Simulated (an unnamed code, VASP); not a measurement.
# BaCd3Se4: VASP beside the unnamed code

INCAR

```
  PREC = Accurate
  ENCUT = 520
  EDIFF = 1E-6
  ISMEAR = 0
  SIGMA = 0.1
  LREAL = False
  LASPH = True
  NELM = 80
  ALGO = Normal
  ISIF = 2
  LWAVE = False
  LCHARG = True
  GGA = PE
  LELF = True
  LVHAR = True
  NBANDS = 45
```

Contents of KPOINTS:

```
regular mesh
0
Gamma
  4 4 4
```

Contents of POSCAR:

```
BaCd3Se4
1.0
    0.0000000000      4.2988898572      0.0000000000
    4.4815596589      0.0000000000      0.0000000000
    0.0000000000     -2.1494449286    -13.0385081240
Ba Cd Se
1 3 4
Direct
    0.2321845029      0.0000000000      0.4643690059
    0.5880374352      0.5000000000      0.1760748705
    0.9697754656      0.0000000000      0.9395509311
    0.3519051869      0.5000000000      0.7038103738
    0.0245211697      0.5000000000      0.0490423393
    0.4063312568      0.0000000000      0.8126625137
    0.7844254043      0.5000000000      0.5688508087
    0.6431987453      0.0000000000      0.2863974906
```

Input for the unnamed code:

```yaml
crystal:
  lattice:
    - [0.0, 4.2988898572, 0.0]
    - [4.4815596589, 0.0, 0.0]
    - [0.0, -2.1494449286, -13.038508124]
  atoms:
    - { symbol: Ba, position: [0.2321845029, 0.0, 0.4643690059] }
    - { symbol: Cd, position: [0.5880374352, 0.5, 0.1760748705] }
    - { symbol: Cd, position: [0.9697754656, 0.0, 0.9395509311] }
    - { symbol: Cd, position: [0.3519051869, 0.5, 0.7038103738] }
    - { symbol: Se, position: [0.0245211697, 0.5, 0.0490423393] }
    - { symbol: Se, position: [0.4063312568, 0.0, 0.8126625137] }
    - { symbol: Se, position: [0.7844254043, 0.5, 0.5688508087] }
    - { symbol: Se, position: [0.6431987453, 0.0, 0.2863974906] }
basis:
  ecutwfc: 420
kpoints:
  mp_grid: { grid: [4, 4, 4] }
hamiltonian:
  xc: pbe
scf:
  occupations: { method: gaussian, width: 0.1 }
  lower_state_search: "off"
output:
  forces: true
  stress: true
  eigenvalues: true
```

Alike in both runs: task single point; functional PBE; k mesh 4 × 4 × 4; occupations gaussian, width 0.1 eV; no spin polarisation.

|  | VASP | unnamed code |
| --- | --- | --- |
| version | VASP 6.6.1 | unnamed code |
| potentials or method | VASP PAW PBE potentials, release 64 (Ba_sv, Cd, Se) | scalar-relativistic, plane waves, PAW |
| plane-wave cutoff (eV) | 520 | 420 |
| valence electrons in the cell | 70 | 134 |

```tsv
	VASP	unnamed code	unnamed code less VASP
gap on the k mesh at the Fermi level (eV)	0.67	0.68	+0.010
least direct gap on the mesh (eV)	0.67	0.68	+0.010
pressure (GPa)	0.4	0.0	-0.34
traceless stress, the component that is largest in VASP (GPa)	-0.07	-0.08	-0.008
rms of the force components (eV/Å)	0.014	0.004	-0.0103
```

Atom by atom the forces differ by 0.014 eV/Å (rms over components). The functional is the same, so the differences come from potentials, cutoffs and numerics. VASP's potentials hold 70 valence electrons a cell and the unnamed code's 134, so a difference there can come from the potentials and not from the codes.

Neither program's run includes spin-orbit coupling.

Time and hardware:

|  | VASP | unnamed code |
| --- | --- | --- |
| wall time | not given | 12 s |
| run on | 1 core | 1 thread |
| processor | Intel Xeon 8259CL | AMD EPYC 9R45 (Zen 5) |
| launch command | `mpirun -np 1 vasp_std > vasp.out` | `dft run input.yaml --threads 1 --pin off --max-ram 2560MiB --backend cpu --events-out ev --progress --plain --runs-dir out` |

Each time is that of a single run on a host shared with other jobs, which can slow it. A time includes anything else that the run computed. The unnamed code was a development build. These times show the scale of the cost.
